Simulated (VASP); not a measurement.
**Ge: single point with PBE+D3(BJ)**

Crystal: Ge.

```
Ge
1.0
     0.00000    2.85006    2.85006
     2.85006    0.00000    2.85006
     2.85006    2.85006    0.00000
Ge
2
Cartesian
  0.0000 0.0000 0.0000
  1.4250 1.4250 1.4250
```

```yaml
Program: VASP 6.6.1
Task: single point
Functional: PBE
Dispersion: D3(BJ)
Potentials_or_basis: VASP PAW PBE potentials, release 64 (Ge_d)
Cutoff: 410 eV
k_mesh: 12 × 12 × 12
Occupations: gaussian, width 0.1 eV
Spin: no spin polarisation
Dipole_correction: no
k_mesh_for_the_DOS: 18 × 18 × 18
Occupations_for_the_DOS: tetrahedron
Further_INCAR_settings: ALGO = Normal; EDIFF = 1e-06
```

```json
{"Valence electrons inside the program's atomic spheres": "Ge 12.39", "Dispersion energy per atom": "-0.290 eV"}
```

Levels at points of the mesh, in eV from the Fermi level:
```
           k point  band 10  band 11  band 12  band 13  band 14  band 15  band 16  band 17  band 18
(0.00, 0.00, 0.00)   -24.53   -12.60    -0.17     0.00     0.00     0.00     2.55     2.55     2.55
(0.50, 0.00, 0.00)   -24.51   -10.57    -7.49    -1.37    -1.37     0.12     3.74     3.74     7.12
(0.50, 0.50, 0.00)   -24.49    -8.80    -8.80    -3.00    -3.00     0.79     0.79     9.33     9.33
```

Wall time 99 s on 1 thread of Intel Xeon 8481C, with other jobs on the host, peak memory 0.23 GiB.
